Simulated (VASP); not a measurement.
A run of VASP 6.6.1:

The input INCAR:

```
  PREC = Accurate
  ENCUT = 520
  EDIFF = 1E-6
  ISMEAR = 0
  SIGMA = 0.1
  LREAL = F
  LASPH = T
  NELM = 60
  ALGO = Normal
  ISIF = 2
  LWAVE = F
  LCHARG = F
  LDIPOL = T
  IDIPOL = 3
  DIPOL = 0.5 0.5 0.339
  GGA = PE
  NBANDS = 44
```

KPOINTS

```
regular mesh
0
Gamma
  6 6 1
```

File POSCAR:

```
Ta6C
1.0
    4.6937283334      0.0000000000      0.0000000000
   -2.3468641667      4.0648879751      0.0000000000
    0.0000000000      0.0000000000     19.9881921067
Ta C
6 1
Direct
    0.6666666667      0.3333333333      0.2001181487
    0.3333333333      0.6666666667      0.2480516125
    0.0000000000      0.0000000000      0.2959850764
    0.6666666667      0.3333333333      0.3401842440
    0.3333333333      0.6666666667      0.3819724415
    0.0000000000      0.0000000000      0.4246603225
    0.8888888889      0.2222222222      0.4831154963
```

Potentials or basis: VASP PAW PBE potentials, release 64 (Ta_pv, C).

Command:

```bash
$ cat potpaw_PBE.64/Ta_pv/POTCAR potpaw_PBE.64/C/POTCAR > POTCAR
$ mpirun -np 1 vasp_std > vasp.out
```

Hardware: 1 thread of Intel(R) Xeon(R) 6975P-C (Granite Rapids), on a shared host.

How long does it take, and how much memory?

Wall time 7 min on 1 thread of Intel(R) Xeon(R) 6975P-C (Granite Rapids), with other jobs on the host, peak memory 0.6 GiB. Counts: scf iterations 31, k points 20.
